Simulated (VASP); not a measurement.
# NaPdO3 (Pm-3m) in VASP: single point with LDA

Aim: the single point of NaPdO3 with LDA.

Program: VASP 6.6.1. These are calculated values, not measurements. Logs are shortened: lines on timing, memory, paths and dates and some standing lists are left out, and cuts for length are marked.

## Step 1: The cell of the first run

The structure is cubic, space group Pm-3m (No. 221). The conventional cell has a = 3.991 Å, b = 3.991 Å, c = 3.991 Å, α = 90.00°, β = 90.00°, γ = 90.00°. Na (site symmetry m-3m) has 12 O at 2.82 Å and 8 Pd at 3.46 Å within 3.7 Å. Within 2.6 Å of Pd (site symmetry m-3m) lie 6 O at 2.00 Å. Within 2.6 Å of O (site symmetry 4/mmm) lie 2 Pd at 2.00 Å.

## Step 2: Single point, LDA

INCAR reads:

```
SYSTEM = NaPdO3
ALGO     = Normal         ! electronic algorithm
EDIFF    = 1E-6           ! SCF threshold, eV
ENCUT    = 600            ! plane-wave cutoff, eV
GGA_COMPAT= .FALSE.      
ISIF     = 2              ! what is computed and relaxed
ISMEAR   = -1             ! smearing method
LASPH    = .TRUE.         ! aspherical terms in the spheres
LCHARG   = .FALSE.        ! write CHGCAR
LREAL    = .FALSE.        ! projectors in reciprocal space
LWAVE    = .FALSE.        ! write WAVECAR
NBANDS   = 26             ! bands
NELM     = 120            ! most SCF steps
PREC     = Accurate       ! precision mode
SIGMA    = 0.05           ! smearing width, eV
```

KPOINTS reads:

```
k-points
0
G
  5 5 5
  0 0 0
```

POSCAR reads:

```
NaPdO3
1.0
    3.9911490000      0.0000000000      0.0000000000
    0.0000000000      3.9911490000      0.0000000000
    0.0000000000      0.0000000000      3.9911490000
Na Pd O
1 1 3
Direct
    0.0000000000      0.0000000000      0.0000000000
    0.5000000000      0.5000000000      0.5000000000
    0.5000000000      0.5000000000      0.0000000000
    0.5000000000      0.0000000000      0.5000000000
    0.0000000000      0.5000000000      0.5000000000
```

Potentials or basis: VASP PAW LDA potentials, release 64 (Na_pv, Pd, O).

Command:

```sh
$ cat potpaw_LDA.64/Na_pv/POTCAR potpaw_LDA.64/Pd/POTCAR potpaw_LDA.64/O/POTCAR > POTCAR
$ mpirun -np 1 vasp_std > vasp.out
```

OUTCAR:

```text
SYSTEM = NaPdO3
   EDIFF = 1E-6
   ENCUT = 600
   ISIF = 2
   ISMEAR = -1
   LASPH = .TRUE.
   LREAL = .FALSE.
   NELM = 120
   PREC = Accurate

 ion  position               nearest neighbor table
   1  0.000  0.000  0.000-
   2  0.500  0.500  0.500-   3 2.00   4 2.00   5 2.00   3 2.00   4 2.00   5 2.00
   3  0.500  0.500  0.000-   2 2.00   2 2.00
   4  0.500  0.000  0.500-   2 2.00   2 2.00
   5  0.000  0.500  0.500-   2 2.00   2 2.00

  LATTYP: Found a simple cubic cell.
 ALAT       =     3.9911490000

  Lattice vectors:

 A1 = (   3.9911490000,   0.0000000000,   0.0000000000)
 A2 = (   0.0000000000,   3.9911490000,   0.0000000000)
 A3 = (   0.0000000000,   0.0000000000,   3.9911490000)

Analysis of symmetry for initial positions (statically):
=====================================================================
 Subroutine PRICEL returns:
 Original cell was already a primitive cell.

 Routine SETGRP: Setting up the symmetry group for a
 simple cubic supercell.

 Subroutine GETGRP returns: Found 48 space group operations
 (whereof 48 operations were pure point group operations)
 out of a pool of 48 trial point group operations.

The static configuration has the point symmetry O_h .

Analysis of symmetry for dynamics (positions and initial velocities):
=====================================================================
 Subroutine PRICEL returns:
 Original cell was already a primitive cell.

 Routine SETGRP: Setting up the symmetry group for a
 simple cubic supercell.

 Subroutine GETGRP returns: Found 48 space group operations
 (whereof 48 operations were pure point group operations)
 out of a pool of 48 trial point group operations.

The dynamic configuration has the point symmetry O_h .

 Subroutine INISYM returns: Found 48 space group operations
 (whereof 48 operations are pure point group operations),
 and found     1 'primitive' translations

----------------------------------------------------------------------------------------

                                     Primitive cell

  volume of cell :      63.5761

  direct lattice vectors                    reciprocal lattice vectors
     3.991149000  0.000000000  0.000000000     0.250554414  0.000000000  0.000000000
     0.000000000  3.991149000  0.000000000     0.000000000  0.250554414  0.000000000
     0.000000000  0.000000000  3.991149000     0.000000000  0.000000000  0.250554414

  length of vectors
     3.991149000  3.991149000  3.991149000     0.250554414  0.250554414  0.250554414

  position of ions in fractional coordinates (direct lattice)
     0.000000000  0.000000000  0.000000000
     0.500000000  0.500000000  0.500000000
     0.500000000  0.500000000  0.000000000
     0.500000000  0.000000000  0.500000000
     0.000000000  0.500000000  0.500000000

  ion indices of the primitive-cell ions
   primitive index   ion index
                 1           1
                 2           2
                 3           3
                 4           4
                 5           5

----------------------------------------------------------------------------------------

 KPOINTS: k-points

Automatic generation of k-mesh.
 Grid dimensions read from file:
 generate k-points for:    5    5    5

 Generating k-lattice:

  Cartesian coordinates                     Fractional coordinates (reciprocal lattice)
     0.050110883  0.000000000  0.000000000     0.200000000  0.000000000  0.000000000
     0.000000000  0.050110883  0.000000000     0.000000000  0.200000000  0.000000000
     0.000000000  0.000000000  0.050110883     0.000000000  0.000000000  0.200000000

  Length of vectors
     0.050110883  0.050110883  0.050110883

  Shift w.r.t. Gamma in fractional coordinates (k-lattice)
     0.000000000  0.000000000  0.000000000

 Subroutine IBZKPT returns following result:
 ===========================================

 Found     10 irreducible k-points:

 Following reciprocal coordinates:
            Coordinates               Weight
  0.000000  0.000000  0.000000      1.000000
  0.200000  0.000000  0.000000      6.000000
  0.400000  0.000000  0.000000      6.000000
  0.200000  0.200000  0.000000     12.000000
  0.400000  0.200000  0.000000     24.000000
  0.400000  0.400000  0.000000     12.000000
  0.200000  0.200000  0.200000      8.000000
  0.400000  0.200000  0.200000     24.000000
  0.400000  0.400000  0.200000     24.000000
  0.400000  0.400000  0.400000      8.000000
   k-points           NKPTS =     10   k-points in BZ     NKDIM =     10   number of bands    NBANDS=     26
   number of dos      NEDOS =    301   number of ions     NIONS =      5
   total plane-waves  NPLWV =  32768
   dimension x,y,z NGX =    32 NGY =   32 NGZ =   32
   dimension x,y,z NGXF=    64 NGYF=   64 NGZF=   64
   ions per type =               1   1   3
   NGX,Y,Z   is equivalent  to a cutoff of  13.33, 13.33, 13.33 a.u.
   NGXF,Y,Z  is equivalent  to a cutoff of  26.66, 26.66, 26.66 a.u.
 SYSTEM =  NaPdO3
   PREC   = accura    normal or accurate (medium, high low for compatibility)
   ISTART =      0    job   : 0-new  1-cont  2-samecut
   ICHARG =      2    charge: 1-file 2-atom 10-const
   ISPIN  =      1    spin polarized calculation?
   LNONCOLLINEAR =      F non collinear calculations
   LSORBIT =      F    spin-orbit coupling
   LASPH  =      T    aspherical Exc in radial PAW
   ENCUT  =  600.0 eV  44.10 Ry    6.64 a.u.   7.97  7.97  7.97*2*pi/ulx,y,z
   NELM   =    120;   NELMIN=  2; NELMDL= -5     # of ELM steps
   EDIFF  = 0.1E-05   stopping-criterion for ELM
   LREAL  =      F    real-space projection
   EDIFFG = 0.1E-04   stopping-criterion for IOM
   NSW    =      0    number of steps for IOM
   IBRION =     -1    ionic relax: 0-MD 1-quasi-New 2-CG
   NFREE  =      0    steps in history (QN), initial steepest desc. (CG)
   ISIF   =      2    stress and relaxation
   ISYM   =      2    0-nonsym 1-usesym 2-fastsym
   POTIM  = 0.5000    time-step for ionic-motion
   TEBEG  =    0.0;   TEEND  =   0.0 temperature during run
   PSTRESS=    0.0 pullay stress
   NELECT =      35.0000    total number of electrons
   NUPDOWN=      -1.0000    fix difference up-down
   EMIN   =  10.00;   EMAX   =-10.00  energy-range for DOS
   EFERMI =   0.00;   METHOD = LEGACY
   ISMEAR =    -1;   SIGMA  =   0.05  broadening in eV -4-tet -1-fermi 0-gaus
   EFERMI_NEDOS =   21; number of points for ismear=-14 and -15
   IALGO  =     38    algorithm
   IMIX   =      4    mixing-type and parameters
     AMIX     =   0.40;   BMIX     =  1.00
     AMIX_MAG =   1.60;   BMIX_MAG =  1.00
  volume/ion in A,a.u.               =      12.72        85.81
  Fermi-wavevector in a.u.,A,eV,Ry     =   1.341733  2.535509 24.493869  1.800249
  Thomas-Fermi vector in A             =   2.469943
   LORBIT       =      0    0 simple, 1 ext, 2 COOP (PROOUT), +10 PAW based schemes
   GGA     = CA    functional components
   LHFCALC =     F    Hartree Fock is set to
   AEXX    =    0.0000 exact exchange contribution
   IVDW    =     0    specifies the selected vdW correction
   LEPSILON=     F    determine dielectric tensor
   LRPA    =     F    only Hartree local field effects (RPA)
 non-spin polarized calculation
  energy-cutoff  :      600.00
  volume of cell :       63.58
 maximum number of plane-waves:      2146
 NGX is ok and might be reduce to    32

 number of electron      34.9999992 magnetization

 Free energy of the ion-electron system (eV)
  ---------------------------------------------------
  ext. energy  EPLUGINS =         0.00000000
  ---------------------------------------------------
  free energy    TOTEN  =       -26.86144807 eV

  energy without entropy =      -26.74720807  energy(sigma->0) =      -26.80432807

 E-fermi :   1.8315     XC(G=0): -10.7527

 val. band max:        1.8306424198   @ k =   0.4000   0.2000   0.2000
 cond. band min:       1.8332314267   @ k =   0.4000   0.4000   0.0000
 fundamental gap:      0.0025890070
 Fermi energy:         1.8315498682

 k-point     1 :       0.0000    0.0000    0.0000
  band No.  band energies     occupation
      1     -19.6125      2.00000
      2     -19.6125      2.00000
      3     -19.6125      2.00000
      4     -15.6254      2.00000
      5     -14.6615      2.00000
      6     -14.6615      2.00000
[... 18 lines left out ...]
     25      15.6397      0.00000
     26      15.6397      0.00000

 k-point     2 :       0.2000    0.0000    0.0000
  band No.  band energies     occupation
      1     -19.6205      2.00000
      2     -19.6120      2.00000
      3     -19.6120      2.00000
      4     -15.4962      2.00000
      5     -14.6549      2.00000
      6     -14.6025      2.00000
[... 18 lines left out ...]
     25      15.4845      0.00000
     26      15.4845      0.00000

 k-point     3 :       0.4000    0.0000    0.0000
  band No.  band energies     occupation
      1     -19.6333      2.00000
      2     -19.6112      2.00000
      3     -19.6112      2.00000
      4     -15.2958      2.00000
      5     -14.6441      2.00000
      6     -14.4715      2.00000
[... 18 lines left out ...]
     25      15.2379      0.00000
     26      15.2379      0.00000

 k-point     4 :       0.2000    0.2000    0.0000
  band No.  band energies     occupation
      1     -19.6207      2.00000
      2     -19.6176      2.00000
      3     -19.6115      2.00000
      4     -15.3649      2.00000
      5     -14.6182      2.00000
      6     -14.5754      2.00000
[... 18 lines left out ...]
     25      15.2180      0.00000
     26      15.8238      0.00000

 k-point     5 :       0.4000    0.2000    0.0000
  band No.  band energies     occupation
      1     -19.6307      2.00000
      2     -19.6170      2.00000
      3     -19.6107      2.00000
      4     -15.1672      2.00000
      5     -14.5928      2.00000
      6     -14.4552      2.00000
[... 18 lines left out ...]
     25      14.8186      0.00000
     26      15.6820      0.00000

 k-point     6 :       0.4000    0.4000    0.0000
  band No.  band energies     occupation
      1     -19.6270      2.00000
      2     -19.6258      2.00000
      3     -19.6099      2.00000
      4     -14.9966      2.00000
      5     -14.4497      2.00000
      6     -14.4212      2.00000
[... 18 lines left out ...]
     25      14.3779      0.00000
     26      16.3402      0.00000

 k-point     7 :       0.2000    0.2000    0.2000
  band No.  band energies     occupation
      1     -19.6206      2.00000
      2     -19.6166      2.00000
      3     -19.6166      2.00000
      4     -15.2255      2.00000
      5     -14.5689      2.00000
      6     -14.5689      2.00000
[... 18 lines left out ...]
     25      14.7289      0.00000
     26      16.7177      0.00000

 k-point     8 :       0.4000    0.2000    0.2000
  band No.  band energies     occupation
      1     -19.6284      2.00000
      2     -19.6169      2.00000
      3     -19.6150      2.00000
      4     -15.0177      2.00000
      5     -14.5585      2.00000
      6     -14.4427      2.00000
[... 18 lines left out ...]
     25      14.8701      0.00000
     26      15.5414      0.00000

 k-point     9 :       0.4000    0.4000    0.2000
  band No.  band energies     occupation
      1     -19.6251      2.00000
      2     -19.6240      2.00000
      3     -19.6142      2.00000
      4     -14.8153      2.00000
      5     -14.4400      2.00000
      6     -14.4148      2.00000
[... 18 lines left out ...]
     25      14.3109      0.00000
     26      15.5603      0.00000

 k-point    10 :       0.4000    0.4000    0.4000
  band No.  band energies     occupation
      1     -19.6222      2.00000
      2     -19.6211      2.00000
      3     -19.6211      2.00000
      4     -14.5092      2.00000
      5     -14.4043      2.00000
      6     -14.4043      2.00000
[... 18 lines left out ...]
     25      14.2792      0.00000
     26      14.2792      0.00000

------------------------ aborting loop because EDIFF is reached ----------------------------------------

  FORCE on cell =-STRESS in cart. coord.  units (eV):
  Direction    XX          YY          ZZ          XY          YZ          ZX
  --------------------------------------------------------------------------------------
  -------------------------------------------------------------------------------------
  Total       -4.5577686     -4.5577686     -4.5577686     -0.0000000     -0.0000000     -0.0000000
  in kB     -114.8600587   -114.8600587   -114.8600587     -0.0000000     -0.0000000     -0.0000000
  external PRESSURE =    -114.8600587 kB  Pullay stress =       0.0000000 kB

 VOLUME and BASIS-vectors are now :
 -----------------------------------------------------------------------------
  energy-cutoff  :      600.00
  volume of cell :       63.58
      direct lattice vectors                 reciprocal lattice vectors
     3.991149000  0.000000000  0.000000000     0.250554414  0.000000000  0.000000000
     0.000000000  3.991149000  0.000000000     0.000000000  0.250554414  0.000000000
     0.000000000  0.000000000  3.991149000     0.000000000  0.000000000  0.250554414

 POSITION                                       TOTAL-FORCE (eV/Angst)
 -----------------------------------------------------------------------------------
      0.00000      0.00000      0.00000         0.000000      0.000000      0.000000
      1.99557      1.99557      1.99557         0.000000      0.000000      0.000000
      1.99557      1.99557      0.00000         0.000000      0.000000      0.000000
      1.99557      0.00000      1.99557         0.000000      0.000000      0.000000
      0.00000      1.99557      1.99557         0.000000      0.000000      0.000000
 -----------------------------------------------------------------------------------
    total drift:                                0.000000     -0.000000     -0.000000

  FREE ENERGIE OF THE ION-ELECTRON SYSTEM (eV)
  ---------------------------------------------------
  free  energy   TOTEN  =       -26.8614480682 eV

  energy  without entropy=      -26.7472080718  energy(sigma->0) =      -26.80432807
```

It took 23 s on 1 thread of Intel Xeon 8259CL, shared host; peak memory 0.16 GiB.

Results:

```
Free energy            : -26.8614 eV
Pressure               : -11.5 GPa
Band gap on the k mesh : zero (an odd number of electrons rules out a gap without spin polarisation)
```

Caveat: the cell stands under tension; an odd number of electrons without spin polarisation forces a metal; a magnetic or distorted state may lie lower.
